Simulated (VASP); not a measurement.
Na3SBr: single point with r2SCAN

The system is Na3SBr.

```xyz
5
Lattice="5.2680 0.0000 0.0000 0.0000 5.2680 0.0000 0.0000 0.0000 5.2680" Properties=species:S:1:pos:R:3 pbc="T T T"
Br    0.0000    0.0000    0.0000
S     2.6340    2.6340    2.6340
Na    2.6340    2.6340    0.0000
Na    2.6340    0.0000    2.6340
Na    0.0000    2.6340    2.6340
```

```json
{"Program": "VASP 6.6.1", "Task": "single point", "Functional": "r2SCAN", "Potentials or basis": "VASP PAW PBE potentials, release 64 (Br, S, Na_pv)", "Cutoff": "520 eV", "k mesh": "4 × 4 × 4", "Occupations": "gaussian, width 0.01 eV", "Spin": "no spin polarisation"}
```

```yaml
Pressure: -0.6 GPa
Band_gap_on_the_k_mesh: 3.04 eV
```

Levels at points of the mesh, in eV from the valence-band top:
| k point | band 13 | band 14 | band 15 | band 16 | band 17 | band 18 | band 19 | band 20 | band 21 | band 22 |
| --- | --- | --- | --- | --- | --- | --- | --- | --- | --- | --- |
| (0.00, 0.00, 0.00) | -1.34 | -1.34 | 0.00 | 0.00 | 0.00 | 3.04 | 5.69 | 5.69 | 8.56 | 8.56 |
| (0.50, 0.00, 0.00) | -1.20 | -1.20 | -0.74 | -0.16 | -0.16 | 5.18 | 5.58 | 6.58 | 7.82 | 8.05 |
| (0.50, 0.50, 0.00) | -1.82 | -1.16 | -0.21 | -0.21 | -0.13 | 4.79 | 5.53 | 7.09 | 7.09 | 7.40 |
| (0.50, 0.50, 0.50) | -1.50 | -1.50 | -0.62 | -0.62 | -0.62 | 6.61 | 6.61 | 6.61 | 7.24 | 7.24 |

It took 2.5 min on 1 thread of AMD EPYC 7R13 Processor (Zen 3) (shared host), peak memory 0.24 GiB.

Caveat: the PAW data sets were made with another functional, which shifts forces and pressure a little.
